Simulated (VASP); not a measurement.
Input of a VASP 6.6.1 run:

Contents of INCAR:

```
  PREC = Accurate
  ENCUT = 600
  EDIFF = 1E-6
  ISMEAR = 0
  SIGMA = 0.15
  LREAL = False
  LASPH = True
  NELM = 120
  ALGO = Normal
  ISIF = 2
  LWAVE = False
  LCHARG = False
  GGA = PE
  NBANDS = 44
  GGA_COMPAT = False
```

The input KPOINTS:

```
regular mesh
0
Gamma
  3 3 3
```

POSCAR

```
InGa3O3
1.0
    6.5242020388      0.0000000000      0.0000000000
   -3.2621010194      5.6501247050      0.0000000000
    0.0000000000      0.0000000000      3.6507571545
In Ga O
1 3 3
Direct
    0.0000000000      0.0000000000      0.5000000000
    0.5000000000      0.0000000000      0.5000000000
    0.0000000000      0.5000000000      0.5000000000
    0.5000000000      0.5000000000      0.5000000000
    0.5000000000      0.0000000000      0.0000000000
    0.0000000000      0.5000000000      0.0000000000
    0.5000000000      0.5000000000      0.0000000000
```

Potentials or basis: VASP PAW PBE potentials, release 64 (In_d, Ga_d, O).

The run is started by

```sh
$ cat potpaw_PBE.64/In_d/POTCAR potpaw_PBE.64/Ga_d/POTCAR potpaw_PBE.64/O/POTCAR > POTCAR
$ mpirun -np 1 vasp_std > vasp.out
```

Problem. Predict the band gap on the k mesh.

Solution. Zero (bands 35 and 36 overlap by 0.96 eV).

Problem. Estimate the pressure.

Solution. 0.6 GPa.

Stress tensor (GPa, compression positive):
```
0.41 0.00 0.00
0.00 0.41 0.00
0.00 0.00 0.92
```

Caveat: the k points lie up to 0.57 Å⁻¹ apart, too coarse for converged energies and pressures of a metal; spin-orbit coupling is left out, which moves the levels of the heavy elements.

Timing: the PBE single point behind this (7 atoms in its input) took 76 s of wall time on one MPI rank of Intel Xeon 8481C. The host was shared with other jobs.
